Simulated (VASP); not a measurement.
# Al2O3 (P1) in VASP: single point with LDA

Aim: the single point of Al2O3 with LDA.

All numbers are computed with VASP 6.6.1; they aren't measurements. Logs are shortened: lines on timing, memory, paths and dates and some standing lists are left out, and cuts for length are marked.

## 1. The cell of the first run

The typed cell holds 5 atoms: a = 5.973 Å, b = 5.973 Å, c = 5.973 Å, α = 28.97°, β = 28.97°, γ = 28.97°.

## 2. Single point, LDA (atom 1 (Al) moved by (-0.100, +0.100) A along [1 1 0] and z)

The input, INCAR:

```
PREC = Accurate
ENCUT = 600
EDIFF = 1E-6
ISMEAR = 0
SIGMA = 0.05
LREAL = F
LASPH = T
NELM = 120
ALGO = Normal
ISIF = 2
LWAVE = F
LCHARG = F
NBANDS = 20
GGA_COMPAT = F
```

The input, KPOINTS:

```
regular mesh
0
Gamma
  12 12 12
```

The input, POSCAR:

```
Al2O3
1.0
    1.4941055293      0.8626222295      5.7179742698
   -1.4941055293      0.8626222295      5.7179742698
    0.0000000000     -1.7252444591      5.7179742698
Al O
2 3
Direct
    0.7755256831      0.8228521113      0.8401747863
    0.3066584394      0.3066584394      0.3066584394
    0.9718615801      0.9718615801      0.9718615801
    0.4178912124      0.4178912124      0.4178912124
    0.1935664583      0.1935664583      0.1935664583
```

Potentials or basis: VASP PAW LDA potentials, release 64 (Al, O).

Run with:

```bash
> cat potpaw_LDA.64/Al/POTCAR potpaw_LDA.64/O/POTCAR > POTCAR
> mpirun -np 1 vasp_std > vasp.out
```

OUTCAR:

```text
PREC = Accurate
   ENCUT = 600
   EDIFF = 1E-6
   ISMEAR = 0
   LREAL = F
   LASPH = T
   NELM = 120
   ISIF = 2

 ion  position               nearest neighbor table
   1  0.776  0.823  0.840-   5 1.82   5 1.93   4 1.96   5 1.97   4 2.00   4 2.11   2 3.20   2 3.26
                             2 3.29
   2  0.307  0.307  0.307-   3 1.73   3 1.73   3 1.73   4 1.91   5 1.94   1 3.20   1 3.26   1 3.29

   3  0.972  0.972  0.972-   2 1.73   2 1.73   2 1.73
   4  0.418  0.418  0.418-   2 1.91   1 1.96   1 2.00   1 2.11
   5  0.194  0.194  0.194-   1 1.82   1 1.93   2 1.94   1 1.97

  LATTYP: Found a trigonal (rhomboedric) cell.
 ALAT       =     5.9725788562
 COS(alpha) =     0.8748390772

  Lattice vectors:

 A1 = (   1.4941055293,   0.8626222295,   5.7179742698)
 A2 = (  -1.4941055293,   0.8626222295,   5.7179742698)
 A3 = (   0.0000000000,  -1.7252444591,   5.7179742698)

Analysis of symmetry for initial positions (statically):
=====================================================================
 Subroutine PRICEL returns:
 Original cell was already a primitive cell.

 Routine SETGRP: Setting up the symmetry group for a
 trigonal (rhombohedral) supercell.

 Subroutine GETGRP returns: Found  1 space group operations
 (whereof  1 operations were pure point group operations)
 out of a pool of 12 trial point group operations.

The static configuration has the point symmetry C_1 .

Analysis of symmetry for dynamics (positions and initial velocities):
=====================================================================
 Subroutine PRICEL returns:
 Original cell was already a primitive cell.

 Routine SETGRP: Setting up the symmetry group for a
 trigonal (rhombohedral) supercell.

 Subroutine GETGRP returns: Found  1 space group operations
 (whereof  1 operations were pure point group operations)
 out of a pool of 12 trial point group operations.

The dynamic configuration has the point symmetry C_1 .

 Subroutine INISYM returns: Found  1 space group operations
 (whereof  1 operations are pure point group operations),
 and found     1 'primitive' translations

----------------------------------------------------------------------------------------

                                     Primitive cell

  volume of cell :      44.2176

  direct lattice vectors                    reciprocal lattice vectors
     1.494105529  0.862622230  5.717974270     0.334648383  0.193209334  0.058295704
    -1.494105529  0.862622230  5.717974270    -0.334648383  0.193209334  0.058295704
     0.000000000 -1.725244459  5.717974270     0.000000000 -0.386418668  0.058295704

  length of vectors
     5.972578856  5.972578856  5.972578856     0.390791218  0.390791218  0.390791218

  position of ions in fractional coordinates (direct lattice)
     0.775525683  0.822852111  0.840174786
     0.306658439  0.306658439  0.306658439
     0.971861580  0.971861580  0.971861580
     0.417891212  0.417891212  0.417891212
     0.193566458  0.193566458  0.193566458

  ion indices of the primitive-cell ions
   primitive index   ion index
                 1           1
                 2           2
                 3           3
                 4           4
                 5           5

----------------------------------------------------------------------------------------

 KPOINTS: regular mesh

Automatic generation of k-mesh.
 Grid dimensions read from file:
 generate k-points for:   12   12   12

 Generating k-lattice:

  Cartesian coordinates                     Fractional coordinates (reciprocal lattice)
     0.027887365  0.016100778  0.004857975     0.083333333 -0.000000000 -0.000000000
    -0.027887365  0.016100778  0.004857975    -0.000000000  0.083333333 -0.000000000
     0.000000000 -0.032201556  0.004857975     0.000000000  0.000000000  0.083333333

  Length of vectors
     0.032565935  0.032565935  0.032565935

  Shift w.r.t. Gamma in fractional coordinates (k-lattice)
     0.000000000  0.000000000  0.000000000

 Subroutine IBZKPT returns following result:
 ===========================================

 Found    868 irreducible k-points:

 Following reciprocal coordinates:
            Coordinates               Weight
  0.000000  0.000000  0.000000      1.000000
  0.083333  0.000000  0.000000      2.000000
  0.000000  0.083333  0.000000      2.000000
  0.000000  0.000000  0.083333      2.000000
  0.166667  0.000000  0.000000      2.000000
  0.000000  0.166667  0.000000      2.000000
[... 16 lines left out ...]
  0.166667  0.083333  0.000000      2.000000
 -0.166667 -0.000000 -0.083333      2.000000
 [... further k-points ...]
   k-points           NKPTS =    868   k-points in BZ     NKDIM =    868   number of bands    NBANDS=     20
   number of dos      NEDOS =    301   number of ions     NIONS =      5
   total plane-waves  NPLWV = 110592
   dimension x,y,z NGX =    48 NGY =   48 NGZ =   48
   dimension x,y,z NGXF=    96 NGYF=   96 NGZF=   96
   ions per type =               2   3
   NGX,Y,Z   is equivalent  to a cutoff of  13.36, 13.36, 13.36 a.u.
   NGXF,Y,Z  is equivalent  to a cutoff of  26.72, 26.72, 26.72 a.u.
 SYSTEM =  unknown system
   PREC   = accura    normal or accurate (medium, high low for compatibility)
   ISTART =      0    job   : 0-new  1-cont  2-samecut
   ICHARG =      2    charge: 1-file 2-atom 10-const
   ISPIN  =      1    spin polarized calculation?
   LNONCOLLINEAR =      F non collinear calculations
   LSORBIT =      F    spin-orbit coupling
   LASPH  =      T    aspherical Exc in radial PAW
   ENCUT  =  600.0 eV  44.10 Ry    6.64 a.u.  11.93 11.93 11.93*2*pi/ulx,y,z
   NELM   =    120;   NELMIN=  2; NELMDL= -5     # of ELM steps
   EDIFF  = 0.1E-05   stopping-criterion for ELM
   LREAL  =      F    real-space projection
[... 7 lines left out ...]
   TEBEG  =    0.0;   TEEND  =   0.0 temperature during run
   PSTRESS=    0.0 pullay stress
   NELECT =      24.0000    total number of electrons
   NUPDOWN=      -1.0000    fix difference up-down
   EMIN   =  10.00;   EMAX   =-10.00  energy-range for DOS
   EFERMI =   0.00;   METHOD = LEGACY
   ISMEAR =     0;   SIGMA  =   0.05  broadening in eV -4-tet -1-fermi 0-gaus
   EFERMI_NEDOS =   21; number of points for ismear=-14 and -15
   IALGO  =     38    algorithm
   IMIX   =      4    mixing-type and parameters
     AMIX     =   0.40;   BMIX     =  1.00
     AMIX_MAG =   1.60;   BMIX_MAG =  1.00
  volume/ion in A,a.u.               =       8.84        59.68
  Fermi-wavevector in a.u.,A,eV,Ry     =   1.335406  2.523552 24.263409  1.783310
  Thomas-Fermi vector in A             =   2.464113
   LORBIT       =      0    0 simple, 1 ext, 2 COOP (PROOUT), +10 PAW based schemes
   GGA     = CA    functional components
   LHFCALC =     F    Hartree Fock is set to
   AEXX    =    0.0000 exact exchange contribution
   IVDW    =     0    specifies the selected vdW correction
   LEPSILON=     F    determine dielectric tensor
   LRPA    =     F    only Hartree local field effects (RPA)
 non-spin polarized calculation
 Gauss-broadening in eV      SIGMA  =   0.05
  energy-cutoff  :      600.00
  volume of cell :       44.22
 maximum number of plane-waves:      1494
   NGX = 23   NGY = 23   NGZ = 23

 number of electron      24.0000000 magnetization

 Free energy of the ion-electron system (eV)
  ---------------------------------------------------
  ext. energy  EPLUGINS =         0.00000000
  ---------------------------------------------------
  free energy    TOTEN  =       -40.81858203 eV

  energy without entropy =      -40.81858203  energy(sigma->0) =      -40.81858203

 E-fermi :   6.4281     XC(G=0): -11.9199

 val. band max:        6.2203576096   @ k =   0.0000   0.0000   0.0000
 cond. band min:      10.5906664838   @ k =   0.0000   0.0000   0.0000
 fundamental gap:      4.3703088742
 Fermi energy:         6.4281180742

 k-point     1 :       0.0000    0.0000    0.0000
  band No.  band energies     occupation
      1     -13.6112      2.00000
      2     -11.8408      2.00000
      3     -10.2596      2.00000
      4       0.9903      2.00000
      5       1.6944      2.00000
      6       2.2147      2.00000
[... 12 lines left out ...]
     19      20.0521      0.00000
     20      20.1015      0.00000

 k-point     2 :       0.0833    0.0000    0.0000
  band No.  band energies     occupation
      1     -13.5343      2.00000
      2     -11.8023      2.00000
      3     -10.2236      2.00000
      4       0.8219      2.00000
      5       1.5486      2.00000
      6       2.1768      2.00000
[... 12 lines left out ...]
     19      20.1154      0.00000
     20      20.2505      0.00000

 k-point     3 :       0.0000    0.0833    0.0000
  band No.  band energies     occupation
      1     -13.5345      2.00000
      2     -11.8022      2.00000
      3     -10.2235      2.00000
      4       0.8207      2.00000
      5       1.5648      2.00000
      6       2.1700      2.00000
[... 12 lines left out ...]
     19      20.0794      0.00000
     20      20.2919      0.00000

 k-point     4 :       0.0000    0.0000    0.0833
  band No.  band energies     occupation
      1     -13.5346      2.00000
      2     -11.8022      2.00000
      3     -10.2234      2.00000
      4       0.8208      2.00000
      5       1.5703      2.00000
      6       2.1675      2.00000
[... 12 lines left out ...]
     19      20.0832      0.00000
     20      20.2916      0.00000

 k-point     5 :       0.1667    0.0000    0.0000
  band No.  band energies     occupation
      1     -13.3134      2.00000
      2     -11.6948      2.00000
      3     -10.1298      2.00000
      4       0.3629      2.00000
      5       1.2433      2.00000
      6       2.0512      2.00000
[... 12 lines left out ...]
     19      19.5315      0.00000
     20      20.6801      0.00000

 k-point     6 :       0.0000    0.1667    0.0000
  band No.  band energies     occupation
      1     -13.3142      2.00000
      2     -11.6944      2.00000
      3     -10.1290      2.00000
      4       0.3626      2.00000
      5       1.2764      2.00000
      6       2.0424      2.00000
[... 12 lines left out ...]
     19      19.5004      0.00000
     20      20.6325      0.00000

 k-point     7 :      -0.0000   -0.0000    0.1667
  band No.  band energies     occupation
      1     -13.3145      2.00000
      2     -11.6944      2.00000
      3     -10.1287      2.00000
      4       0.3630      2.00000
      5       1.2903      2.00000
      6       2.0392      2.00000
[... 12 lines left out ...]
     19      19.4952      0.00000
     20      20.6992      0.00000
[... 277 lines left out ...]
 k-point    20 :       0.0833    0.0833    0.0000
  band No.  band energies     occupation
      1     -13.5302      2.00000
      2     -11.8163      2.00000
      3     -10.2119      2.00000
      4       0.7862      2.00000
      5       1.5823      2.00000
      6       2.1643      2.00000
[... 12 lines left out ...]
     19      20.0705      0.00000
     20      20.2905      0.00000

 k-point    21 :      -0.0833    0.0000   -0.0833
  band No.  band energies     occupation
      1     -13.5302      2.00000
      2     -11.8162      2.00000
      3     -10.2120      2.00000
      4       0.7871      2.00000
      5       1.5754      2.00000
      6       2.1671      2.00000
[... 12 lines left out ...]
     19      20.0932      0.00000
     20      20.2874      0.00000

 k-point    22 :       0.0000    0.0833    0.0833
  band No.  band energies     occupation
      1     -13.5301      2.00000
      2     -11.8160      2.00000
      3     -10.2124      2.00000
      4       0.7877      2.00000
      5       1.5654      2.00000
      6       2.1736      2.00000
[... 12 lines left out ...]
     19      20.1794      0.00000
     20      20.2447      0.00000

 k-point    23 :       0.1667    0.0833    0.0000
  band No.  band energies     occupation
      1     -13.3775      2.00000
      2     -11.7540      2.00000
      3     -10.1389      2.00000
      4       0.5006      2.00000
      5       1.3410      2.00000
      6       1.9896      2.00000
[... 12 lines left out ...]
     19      19.7636      0.00000
     20      20.6305      0.00000

 k-point    24 :      -0.1667   -0.0000   -0.0833
  band No.  band energies     occupation
      1     -13.3774      2.00000
      2     -11.7539      2.00000
      3     -10.1392      2.00000
      4       0.5012      2.00000
      5       1.3282      2.00000
      6       1.9934      2.00000
[... 12 lines left out ...]
     19      19.7769      0.00000
     20      20.6132      0.00000

 [... further k-points ...]

------------------------ aborting loop because EDIFF is reached ----------------------------------------

  FORCE on cell =-STRESS in cart. coord.  units (eV):
  Direction    XX          YY          ZZ          XY          YZ          ZX
  --------------------------------------------------------------------------------------
  -------------------------------------------------------------------------------------
  Total        1.2816351      0.6522888     -0.3555558      0.4312620     -0.3177633     -0.5006658
  in kB       46.4386542     23.6349746    -12.8831764     15.6263089    -11.5138076    -18.1410789
  external PRESSURE =      19.0634841 kB  Pullay stress =       0.0000000 kB

 VOLUME and BASIS-vectors are now :
 -----------------------------------------------------------------------------
  energy-cutoff  :      600.00
  volume of cell :       44.22
      direct lattice vectors                 reciprocal lattice vectors
     1.494105529  0.862622230  5.717974270     0.334648383  0.193209334  0.058295704
    -1.494105529  0.862622230  5.717974270    -0.334648383  0.193209334  0.058295704
     0.000000000 -1.725244459  5.717974270     0.000000000 -0.386418668  0.058295704

 POSITION                                       TOTAL-FORCE (eV/Angst)
 -----------------------------------------------------------------------------------
     -0.07071     -0.07071     13.94358         0.742644      0.650046     -2.243581
      0.00000     -0.00000      5.26040        -0.010996     -0.009891      1.088165
      0.00000     -0.00000     16.67124        -0.000684     -0.003085     -0.478741
      0.00000     -0.00000      7.16847        -0.097937     -0.151889      0.646266
      0.00000     -0.00000      3.32042        -0.633027     -0.485181      0.987890
 -----------------------------------------------------------------------------------
    total drift:                                0.000146      0.000147     -0.000296

  FREE ENERGIE OF THE ION-ELECTRON SYSTEM (eV)
  ---------------------------------------------------
  free  energy   TOTEN  =       -40.8185820302 eV

  energy  without entropy=      -40.8185820302  energy(sigma->0) =      -40.81858203
```

Run time: 60 min. Hardware: 1 thread of Intel Xeon 8259CL, shared host; peak memory 0.83 GiB.

What came out:

| Item | Value |
| --- | --- |
| Free energy | -40.8186 eV |
| Pressure | 1.9 GPa |
| Largest force | 2.451 eV/Å |
| Band gap on the k mesh | 4.37 eV |

Forces in eV/Å, atoms in the order of the input:
```
Al   0.743  0.650 -2.244
Al  -0.011 -0.010  1.088
O   -0.001 -0.003 -0.479
O   -0.098 -0.152  0.646
O   -0.633 -0.485  0.988
```

Stress tensor (GPa, compression positive):
```
 4.64  1.56 -1.81
 1.56  2.36 -1.15
-1.81 -1.15 -1.29
```

Caveat: the cell differs from its parent crystal (atom 1 (Al) moved by (-0.100, +0.100) A along [1 1 0] and z); the stress differs along the axes, from -1 to 5 GPa; forces of over 1 eV/Å act on the atoms, so gaps and moduli don't describe the material at rest. A k mesh can miss the band edges.
